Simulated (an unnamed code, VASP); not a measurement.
**Cs: VASP beside the unnamed code**

Contents of INCAR:

```
SYSTEM = Cs
  ALGO = Normal
  EDIFF = 1E-6
  ENCUT = 520
  GGA = RP
  ISIF = 2
  ISMEAR = -1
  LASPH = .True.
  LCHARG = .True.
  LELF = .True.
  LREAL = .False.
  LVHAR = .True.
  LWAVE = .False.
  NBANDS = 20
  NELM = 60
  PREC = Accurate
  SIGMA = 0.1
```

KPOINTS

```
k-points
0
Gamma
  5 5 7
  0 0 0
```

POSCAR

```
Cs
1.0
    9.3639739845      0.0000000000      0.0000000000
   -4.6819869923      8.1094393510      0.0000000000
    0.0000000000      0.0000000000      5.6280861173
Cs
3
Direct
    0.0000000000      0.0000000000      0.0000000000
    0.3333333333      0.6666666667      0.5000000000
    0.6666666667      0.3333333333      0.5000000000
```

Input for the unnamed code:

```yaml
crystal:
  lattice:
    - [9.3639739845, 0.0, 0.0]
    - [-4.6819869923, 8.109439351, 0.0]
    - [0.0, 0.0, 5.6280861173]
  atoms:
    - { symbol: Cs, position: [0.0, 0.0, 0.0] }
    - { symbol: Cs, position: [0.3333333333, 0.6666666667, 0.5] }
    - { symbol: Cs, position: [0.6666666667, 0.3333333333, 0.5] }
hamiltonian:
  xc: rpbe
  pseudopotentials:
    kind: paw
    paw:
      Cs: "pseudopotentials/Cs.paw"
basis:
  ecutwfc: 420
  fft_grid_basis: typed
kpoints:
  mp_grid: { grid: [5, 5, 7], shift: [0, 0, 0] }
magnetization:
  spin_polarized: false
scf:
  occupations: { method: fermi_dirac, width: 0.1 }
  lower_state_search: "off"
output:
  stress: true
```

Alike in both runs: task single point; functional RPBE; k mesh 5 × 5 × 7; occupations fermi-dirac, width 0.1 eV; no spin polarisation.

|  | VASP | unnamed code |
| --- | --- | --- |
| version | VASP 6.6.1 | unnamed code |
| potentials or method | VASP PAW PBE potentials, release 64 (Cs_sv) | plane waves (420 eV) with PAW, scalar-relativistic |
| plane-wave cutoff (eV) | 520 | 420 |
| valence electrons in the cell | 27 | 27 |

|  | VASP | unnamed code | unnamed code less VASP |
| --- | --- | --- | --- |
| pressure (GPa) | -0.1 | -0.1 | 0.00 |

VASP's potentials were made for PBE, not for RPBE.

Neither program's run includes spin-orbit coupling.

Run times:

|  | VASP | unnamed code |
| --- | --- | --- |
| wall time | not given | 3 s |
| run on | 1 core | 2 threads |
| processor | Intel Xeon Platinum 8488C (Sapphire Rapids) | Intel Xeon 6975P-C (Granite Rapids) |
| launch command | `mpirun -np 1 vasp_std > vasp.out` | not recorded |

Each time is that of a single run on a shared host, so it is rough. A time includes anything else that the run computed. The unnamed code was a development build.
